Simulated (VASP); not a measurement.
# Ta3S4 (C2/m) in VASP: further runs

Ta3S4 is run at these levels: PBE; tasks: single point, relaxation of cell and atoms.

All numbers are computed with VASP 6.6.1; they aren't measurements. Logs are shortened: lines on timing, memory, paths and dates and some standing lists are left out, and cuts for length are marked.

## 1. The cell of the first run

It takes space group C2/m (No. 12, monoclinic). Conventional cell: a = 13.629 Å, b = 3.230 Å, c = 6.084 Å, α = 90.00°, β = 113.84°, γ = 90.00°. Ta (site symmetry m) has 6 S at 2.46 to 2.66 Å and 5 Ta at 2.85 to 3.25 Å within 3.3 Å. Ta (site symmetry 2/m) has 6 S at 2.48 to 2.54 Å and 4 Ta at 3.23 to 3.25 Å within 3.3 Å. S (site symmetry m) has 4 Ta at 2.46 to 2.48 Å and 3 S at 3.23 to 3.25 Å within 3.3 Å. Within 3.7 Å of S (site symmetry m) lie 5 Ta at 2.54 to 2.66 Å and 10 S at 3.23 to 3.63 Å.

## 2. Single point, PBE

Contents of INCAR:

```
SYSTEM = Ta3S4
ALGO = Normal
EDIFF = 1E-6
ENCUT = 520
GGA = PE
ISIF = 2
ISMEAR = 0
LASPH = .TRUE.
LCHARG = .TRUE.
LELF = .TRUE.
LREAL = .FALSE.
LVHAR = .TRUE.
LWAVE = .FALSE.
NBANDS = 38
NELM = 80
PREC = Accurate
SIGMA = 0.1
```

Contents of KPOINTS:

```
k-points
0
G
  6 6 4
  0 0 0
```

Contents of POSCAR:

```
Ta3S4
1.0
    6.8121505334     -1.6149518708      0.1744499957
    6.8121505334      1.6149518708      0.1744499957
   -2.6008924377      0.0000000000      5.4996868547
Ta S
3 4
Direct
    0.7424634289      0.7424634289      0.6854000214
    0.2575365711      0.2575365711      0.3145999786
    0.0000000000      0.0000000000      0.0000000000
    0.1059419228      0.1059419228      0.4400931975
    0.8940580772      0.8940580772      0.5599068025
    0.6376447483      0.6376447483      0.9706320369
    0.3623552517      0.3623552517      0.0293679631
```

Potentials or basis: VASP PAW PBE potentials, release 64 (Ta_pv, S).

The run is started by

```bash
> cat potpaw_PBE.64/Ta_pv/POTCAR potpaw_PBE.64/S/POTCAR > POTCAR
> mpirun -np 1 vasp_std > vasp.out
```

OUTCAR:

```text
SYSTEM = Ta3S4
   EDIFF = 1E-6
   ENCUT = 520
   GGA = PE
   ISIF = 2
   ISMEAR = 0
   LASPH = .TRUE.
   LREAL = .FALSE.
   NELM = 80
   PREC = Accurate

 ion  position               nearest neighbor table
   1  0.742  0.742  0.685-   4 2.46   4 2.46   5 2.48   7 2.63   7 2.63   6 2.66   2 2.85   2 2.85
                             3 3.25
   2  0.258  0.258  0.315-   5 2.46   5 2.46   4 2.48   6 2.63   6 2.63   7 2.66   1 2.85   1 2.85
                             3 3.25
   3  0.000  0.000  0.000-   4 2.48   5 2.48   6 2.54   6 2.54   7 2.54   7 2.54   1 3.25   2 3.25

   4  0.106  0.106  0.440-   1 2.46   1 2.46   2 2.48   3 2.48
   5  0.894  0.894  0.560-   2 2.46   2 2.46   1 2.48   3 2.48
   6  0.638  0.638  0.971-   3 2.54   3 2.54   2 2.63   2 2.63   1 2.66
   7  0.362  0.362  0.029-   3 2.54   3 2.54   1 2.63   1 2.63   2 2.66

  LATTYP: Found a base centered monoclinic cell.
 ALAT       =    13.6287677639
 B/A-ratio  =     0.2369916193
 C/A-ratio  =     0.4463853924
 COS(beta)  =    -0.4042364916

  Lattice vectors:

 A1 = (   6.8121505334,  -1.6149518708,   0.1744499957)
 A2 = (   6.8121505334,   1.6149518708,   0.1744499957)
 A3 = (  -2.6008924377,   0.0000000000,   5.4996868547)

Analysis of symmetry for initial positions (statically):
=====================================================================
 Subroutine PRICEL returns:
 Original cell was already a primitive cell.

 Routine SETGRP: Setting up the symmetry group for a
 base centered monoclinic supercell.

 Subroutine GETGRP returns: Found  4 space group operations
 (whereof  4 operations were pure point group operations)
 out of a pool of  4 trial point group operations.

The static configuration has the point symmetry C_2h.

Analysis of symmetry for dynamics (positions and initial velocities):
=====================================================================
 Subroutine PRICEL returns:
 Original cell was already a primitive cell.

 Routine SETGRP: Setting up the symmetry group for a
 base centered monoclinic supercell.

 Subroutine GETGRP returns: Found  4 space group operations
 (whereof  4 operations were pure point group operations)
 out of a pool of  4 trial point group operations.

The dynamic configuration has the point symmetry C_2h.

 Subroutine INISYM returns: Found  4 space group operations
 (whereof  4 operations are pure point group operations),
 and found     1 'primitive' translations

----------------------------------------------------------------------------------------

                                     Primitive cell

  volume of cell :     122.4728

  direct lattice vectors                    reciprocal lattice vectors
     6.812150533 -1.614951871  0.174449996     0.072519989 -0.309606750  0.034295896
     6.812150533  1.614951871  0.174449996     0.072519989  0.309606750  0.034295896
    -2.600892438  0.000000000  5.499686855    -0.004600666  0.000000000  0.179652804

  length of vectors
     7.003134815  7.003134815  6.083682846     0.319830732  0.319830732  0.179711702

  position of ions in fractional coordinates (direct lattice)
     0.742463429  0.742463429  0.685400021
     0.257536571  0.257536571  0.314599979
     0.000000000  0.000000000  0.000000000
     0.105941923  0.105941923  0.440093197
     0.894058077  0.894058077  0.559906803
     0.637644748  0.637644748  0.970632037
     0.362355252  0.362355252  0.029367963

  ion indices of the primitive-cell ions
   primitive index   ion index
                 1           1
                 2           2
                 3           3
                 4           4
                 5           5
                 6           6
                 7           7

----------------------------------------------------------------------------------------

 KPOINTS: k-points

Automatic generation of k-mesh.
 Grid dimensions read from file:
 generate k-points for:    6    6    4

 Generating k-lattice:

  Cartesian coordinates                     Fractional coordinates (reciprocal lattice)
     0.012086665 -0.051601125  0.005715983     0.166666667  0.000000000 -0.000000000
     0.012086665  0.051601125  0.005715983     0.000000000  0.166666667 -0.000000000
    -0.001150167  0.000000000  0.044913201     0.000000000  0.000000000  0.250000000

  Length of vectors
     0.053305122  0.053305122  0.044927926

  Shift w.r.t. Gamma in fractional coordinates (k-lattice)
     0.000000000  0.000000000  0.000000000

 Subroutine IBZKPT returns following result:
 ===========================================

 Found     47 irreducible k-points:

 Following reciprocal coordinates:
            Coordinates               Weight
  0.000000  0.000000  0.000000      1.000000
  0.166667 -0.000000 -0.000000      4.000000
  0.333333 -0.000000 -0.000000      4.000000
  0.500000 -0.000000 -0.000000      2.000000
  0.166667  0.166667 -0.000000      2.000000
  0.333333  0.166667 -0.000000      4.000000
[... 16 lines left out ...]
 -0.333333  0.166667  0.250000      4.000000
 -0.166667  0.166667  0.250000      4.000000
 [... further k-points ...]
   k-points           NKPTS =     47   k-points in BZ     NKDIM =     47   number of bands    NBANDS=     38
   number of dos      NEDOS =    301   number of ions     NIONS =      7
   total plane-waves  NPLWV = 139968
   dimension x,y,z NGX =    54 NGY =   54 NGZ =   48
   dimension x,y,z NGXF=   108 NGYF=  108 NGZF=   96
   ions per type =               3   4
   NGX,Y,Z   is equivalent  to a cutoff of  12.82, 12.82, 13.12 a.u.
   NGXF,Y,Z  is equivalent  to a cutoff of  25.64, 25.64, 26.23 a.u.
 SYSTEM =  Ta3S4
   PREC   = accura    normal or accurate (medium, high low for compatibility)
   ISTART =      0    job   : 0-new  1-cont  2-samecut
   ICHARG =      2    charge: 1-file 2-atom 10-const
   ISPIN  =      1    spin polarized calculation?
   LNONCOLLINEAR =      F non collinear calculations
   LSORBIT =      F    spin-orbit coupling
   LASPH  =      T    aspherical Exc in radial PAW
   ENCUT  =  520.0 eV  38.22 Ry    6.18 a.u.  13.02 13.02 11.31*2*pi/ulx,y,z
   NELM   =     80;   NELMIN=  2; NELMDL= -5     # of ELM steps
   EDIFF  = 0.1E-05   stopping-criterion for ELM
   LREAL  =      F    real-space projection
[... 7 lines left out ...]
   TEBEG  =    0.0;   TEEND  =   0.0 temperature during run
   PSTRESS=    0.0 pullay stress
   NELECT =      57.0000    total number of electrons
   NUPDOWN=      -1.0000    fix difference up-down
   EMIN   =  10.00;   EMAX   =-10.00  energy-range for DOS
   EFERMI =   0.00;   METHOD = LEGACY
   ISMEAR =     0;   SIGMA  =   0.10  broadening in eV -4-tet -1-fermi 0-gaus
   EFERMI_NEDOS =   21; number of points for ismear=-14 and -15
   IALGO  =     38    algorithm
   IMIX   =      4    mixing-type and parameters
     AMIX     =   0.40;   BMIX     =  1.00
     AMIX_MAG =   1.60;   BMIX_MAG =  1.00
  volume/ion in A,a.u.               =      17.50       118.07
  Fermi-wavevector in a.u.,A,eV,Ry     =   1.268683  2.397464 21.899352  1.609557
  Thomas-Fermi vector in A             =   2.401765
   LORBIT       =      0    0 simple, 1 ext, 2 COOP (PROOUT), +10 PAW based schemes
   GGA     = PE    functional components
   LHFCALC =     F    Hartree Fock is set to
   AEXX    =    0.0000 exact exchange contribution
   IVDW    =     0    specifies the selected vdW correction
   LEPSILON=     F    determine dielectric tensor
   LRPA    =     F    only Hartree local field effects (RPA)
 non-spin polarized calculation
 Gauss-broadening in eV      SIGMA  =   0.10
  energy-cutoff  :      520.00
  volume of cell :      122.47
 maximum number of plane-waves:      3323
 NGX is ok and might be reduce to    54

 number of electron      57.0000003 magnetization

 Free energy of the ion-electron system (eV)
  ---------------------------------------------------
  ext. energy  EPLUGINS =         0.00000000
  ---------------------------------------------------
  free energy    TOTEN  =       -58.47611390 eV

  energy without entropy =      -58.46682890  energy(sigma->0) =      -58.47147140

 E-fermi :   7.0099     XC(G=0): -11.3075

 val. band max:        6.9821220089   @ k =   0.0000   0.0000   0.0000
 cond. band min:       7.0257058818   @ k =   0.5000  -0.0000   0.2500
 fundamental gap:      0.0435838729
 Fermi energy:         7.0098680238

 k-point     1 :       0.0000    0.0000    0.0000
  band No.  band energies     occupation
      1     -28.2631      2.00000
      2     -28.2624      2.00000
      3     -28.1189      2.00000
      4     -28.0066      2.00000
      5     -27.9441      2.00000
      6     -27.9358      2.00000
[... 30 lines left out ...]
     37      10.3835      0.00000
     38      10.4774      0.00000

 k-point     2 :       0.1667   -0.0000   -0.0000
  band No.  band energies     occupation
      1     -28.2504      2.00000
      2     -28.2457      2.00000
      3     -28.1111      2.00000
      4     -28.0378      2.00000
      5     -27.9971      2.00000
      6     -27.9341      2.00000
[... 30 lines left out ...]
     37      10.4949      0.00000
     38      10.7787      0.00000

 k-point     3 :       0.3333   -0.0000   -0.0000
  band No.  band energies     occupation
      1     -28.2453      2.00000
      2     -28.2225      2.00000
      3     -28.1935      2.00000
      4     -28.0941      2.00000
      5     -28.0654      2.00000
      6     -27.9765      2.00000
[... 30 lines left out ...]
     37      10.9400      0.00000
     38      11.4373      0.00000

 k-point     4 :       0.5000   -0.0000   -0.0000
  band No.  band energies     occupation
      1     -28.2668      2.00000
      2     -28.2654      2.00000
      3     -28.2096      2.00000
      4     -28.1299      2.00000
      5     -28.0862      2.00000
      6     -27.9644      2.00000
[... 30 lines left out ...]
     37      11.2816      0.00000
     38      11.5876      0.00000
[... 703 lines left out ...]
      4     -28.0937      2.00000
      5     -28.0646      2.00000
      6     -28.0017      2.00000
[... 30 lines left out ...]
     37      10.3234      0.00000
     38      10.8650      0.00000

 k-point    23 :      -0.3333    0.1667    0.2500
  band No.  band energies     occupation
      1     -28.2718      2.00000
      2     -28.2702      2.00000
      3     -28.2096      2.00000
      4     -28.1297      2.00000
      5     -28.0861      2.00000
      6     -27.9643      2.00000
[... 30 lines left out ...]
     37      10.9197      0.00000
     38      11.1372      0.00000

 k-point    24 :      -0.1667    0.1667    0.2500
  band No.  band energies     occupation
      1     -28.2469      2.00000
      2     -28.2198      2.00000
      3     -28.1979      2.00000
      4     -28.0941      2.00000
      5     -28.0648      2.00000
      6     -27.9865      2.00000
[... 30 lines left out ...]
     37      10.7704      0.00000
     38      10.9637      0.00000

 [... further k-points ...]
[... 5 lines left out ...]
  --------------------------------------------------------------------------------------
  -------------------------------------------------------------------------------------
  Total        0.0813117      0.0112807      0.0398502      0.0000000      0.0000000      0.0256824
  in kB        1.0637116      0.1475730      0.5213159      0.0000000      0.0000000      0.3359746
  external PRESSURE =       0.5775335 kB  Pullay stress =       0.0000000 kB

 VOLUME and BASIS-vectors are now :
 -----------------------------------------------------------------------------
  energy-cutoff  :      520.00
  volume of cell :      122.47
      direct lattice vectors                 reciprocal lattice vectors
     6.812150533 -1.614951871  0.174449996     0.072519989 -0.309606750  0.034295896
     6.812150533  1.614951871  0.174449996     0.072519989  0.309606750  0.034295896
    -2.600892438  0.000000000  5.499686855    -0.004600666  0.000000000  0.179652804

 POSITION                                       TOTAL-FORCE (eV/Angst)
 -----------------------------------------------------------------------------------
      8.33289      0.00000      4.02853         0.017650      0.000000     -0.013282
      2.69052      0.00000      1.82006        -0.017650      0.000000      0.013282
      0.00000      0.00000      0.00000         0.000000     -0.000000     -0.000000
      0.29875      0.00000      2.45734        -0.004756      0.000000     -0.013877
     10.72466      0.00000      3.39125         0.004756      0.000000      0.013877
      6.16295      0.00000      5.56065         0.007559      0.000000     -0.008770
      4.86045      0.00000      0.28794        -0.007559      0.000000      0.008770
 -----------------------------------------------------------------------------------
    total drift:                               -0.000000      0.000000      0.000000

  FREE ENERGIE OF THE ION-ELECTRON SYSTEM (eV)
  ---------------------------------------------------
  free  energy   TOTEN  =       -58.4761139035 eV

  energy  without entropy=      -58.4668289029  energy(sigma->0) =      -58.47147140
```

Wall time 4.9 min (1 thread of Intel Xeon 6975P-C (Granite Rapids), shared host); peak memory 0.45 GiB.

Results:

```yaml
Free_energy: -58.4761 eV
Pressure: 0.1 GPa
Largest_force: 0.022 eV/Å
Band_gap_on_the_k_mesh: zero (an odd number of electrons rules out a gap without spin polarisation)
```

Forces in eV/Å, atoms in the order of the input:
```
Ta   0.018  0.000 -0.013
Ta  -0.018  0.000  0.013
Ta   0.000  0.000  0.000
S   -0.005  0.000 -0.014
S    0.005  0.000  0.014
S    0.008  0.000 -0.009
S   -0.008  0.000  0.009
```

Levels at points of the mesh, in eV from the Fermi level:
```
           k point  band 25  band 26  band 27  band 28  band 29  band 30  band 31  band 32
(0.00, 0.00, 0.00)    -2.41    -2.11    -1.43    -1.04    -0.03     0.23     0.74     1.62
(0.50, 0.00, 0.00)    -3.63    -1.81    -1.39    -0.56     0.46     0.59     1.84     2.27
(0.50, 0.50, 0.00)    -2.48    -2.43    -0.98    -0.52     0.13     0.34     0.94     1.36
(0.00, 0.00, 0.50)    -2.54    -2.03    -1.56    -0.95     0.34     0.42     1.38     1.48
(0.50, 0.00, 0.50)    -3.63    -2.20    -1.68    -0.63    -0.29     1.84     2.09     2.43
(0.50, 0.50, 0.50)    -2.35    -2.32    -1.88    -1.08     0.12     0.57     0.94     2.16
```

Caveat: spin-orbit coupling is left out, which moves the levels of the heavy elements; an odd number of electrons without spin polarisation forces a metal; a magnetic or distorted state may lie lower.

## 3. Relaxation of cell and atoms, PBE

This run uses another cell than the first one, of 17.45 Å³/atom.

Contents of INCAR:

```
  ALGO = Normal
  EDIFF = 1E-7
  EDIFFG = -0.04
  ENCUT = 600
  GGA = PE
  IBRION = 2
  ISIF = 3
  ISMEAR = 0
  LASPH = T
  LCHARG = F
  LREAL = F
  LWAVE = F
  NELM = 60
  NSW = 90
  PREC = Accurate
  SIGMA = 0.1
```

Contents of KPOINTS:

```
k-points
0
Gamma
  6 6 4
```

Contents of POSCAR:

```
Ta3S4
1.0
    6.5361404160     -1.7026440865      0.0000000000
    6.5361404160      1.7026440865      0.0000000000
   -2.6360271418      0.0000000000      5.4870481172
Ta S
3 4
Direct
    0.7440000000      0.7440000000      0.6970000000
    0.2560000000      0.2560000000      0.3030000000
    0.0000000000      0.0000000000      0.0000000000
    0.1130000000      0.1130000000      0.4530000000
    0.8870000000      0.8870000000      0.5470000000
    0.6400000000      0.6400000000      0.9720000000
    0.3600000000      0.3600000000      0.0280000000
```

Potentials or basis: VASP PAW PBE potentials, release 64 (Ta_pv, S).

The run is started by

```bash
> cat potpaw_PBE.64/Ta_pv/POTCAR potpaw_PBE.64/S/POTCAR > POTCAR
> mpirun -np 1 vasp_std > vasp.out
```

Wall time 34 min (1 thread of Intel Xeon 6975P-C (Granite Rapids), shared host); peak memory 0.48 GiB.

The run converged. Its results:

```
Free energy                           : -58.4772 eV
Relaxed volume                        : 17.49 Å³/atom
Relaxed cell                          : a = 7.011 Å, b = 7.011 Å, c = 6.076 Å, α = 113.14°, β = 113.14°, γ = 26.62°
Space group after relaxing (to 0.1 Å) : C2/m (No. 12)
Energy gained by relaxing             : 71.3 meV/atom
Ionic steps                           : 12
Pressure after relaxing               : 0.1 GPa
Largest force after relaxing          : 0.037 eV/Å
Band gap on the k mesh                : zero (an odd number of electrons rules out a gap without spin polarisation)
```

Forces in eV/Å, atoms in the order of the input:
```
Ta   0.013  0.000 -0.015
Ta  -0.013  0.000  0.015
Ta   0.000  0.000  0.000
S    0.003  0.000 -0.037
S   -0.003  0.000  0.037
S   -0.010  0.000  0.014
S    0.010  0.000 -0.014
```

Stress tensor (GPa, compression positive):
```
 0.01  0.00 -0.07
 0.00  0.08  0.00
-0.07  0.00  0.07
```

The path:
```
step  energy change (eV)  largest force (eV/Å)  pressure (GPa)  volume (Å³)
   1              0.0000                1.4285            2.94       122.13
   2             -0.2718                1.0129           -6.26       127.74
   3             -0.2822                0.9587           -4.95       126.79
   4             -0.4749                0.3273           -0.19       122.62
   5             -0.4761                0.3289           -0.58       122.91
   6             -0.4931                0.1853            0.39       122.24
   7             -0.4934                0.1507            0.27       122.32
   8             -0.4961                0.0959           -0.20       122.61
   9             -0.4965                0.1064           -0.43       122.75
  10             -0.4982                0.0847            0.02       122.44
  11             -0.4982                0.0831            0.14       122.36
  12             -0.4988                0.0367            0.05       122.45
```

Final structure:
```
Ta S
1.0
     6.82064   -1.61440    0.18266
     6.82064    1.61440    0.18266
    -2.60183    0.00000    5.49075
Ta S
3 4
Direct
  0.74265 0.74265 0.68572
  0.25735 0.25735 0.31428
  0.00000 0.00000 0.00000
  0.10613 0.10613 0.44077
  0.89387 0.89387 0.55923
  0.63748 0.63748 0.96993
  0.36252 0.36252 0.03007
```

Levels at points of the mesh, in eV from the Fermi level:
| k point | band 24 | band 25 | band 26 | band 27 | band 28 | band 29 | band 30 | band 31 | band 32 | band 33 |
| --- | --- | --- | --- | --- | --- | --- | --- | --- | --- | --- |
| (0.00, 0.00, 0.00) | -2.52 | -2.40 | -2.11 | -1.42 | -1.05 | -0.03 | 0.23 | 0.75 | 1.62 | 1.80 |
| (0.50, 0.00, 0.00) | -4.07 | -3.63 | -1.81 | -1.39 | -0.56 | 0.46 | 0.59 | 1.83 | 2.27 | 2.75 |
| (0.50, 0.50, 0.00) | -2.58 | -2.47 | -2.42 | -0.99 | -0.52 | 0.14 | 0.34 | 0.94 | 1.37 | 2.29 |
| (0.00, 0.00, 0.50) | -3.05 | -2.54 | -2.02 | -1.57 | -0.96 | 0.34 | 0.42 | 1.38 | 1.48 | 1.55 |
| (0.50, 0.00, 0.50) | -3.72 | -3.61 | -2.20 | -1.68 | -0.63 | -0.29 | 1.85 | 2.10 | 2.43 | 2.67 |
| (0.50, 0.50, 0.50) | -2.78 | -2.35 | -2.31 | -1.88 | -1.08 | 0.12 | 0.57 | 0.95 | 2.16 | 2.22 |

Caveat: spin-orbit coupling is left out, which moves the levels of the heavy elements; an odd number of electrons without spin polarisation forces a metal; a magnetic or distorted state may lie lower.

The gap in the log of VASP goes by the Fermi energy; the results here count the filled bands.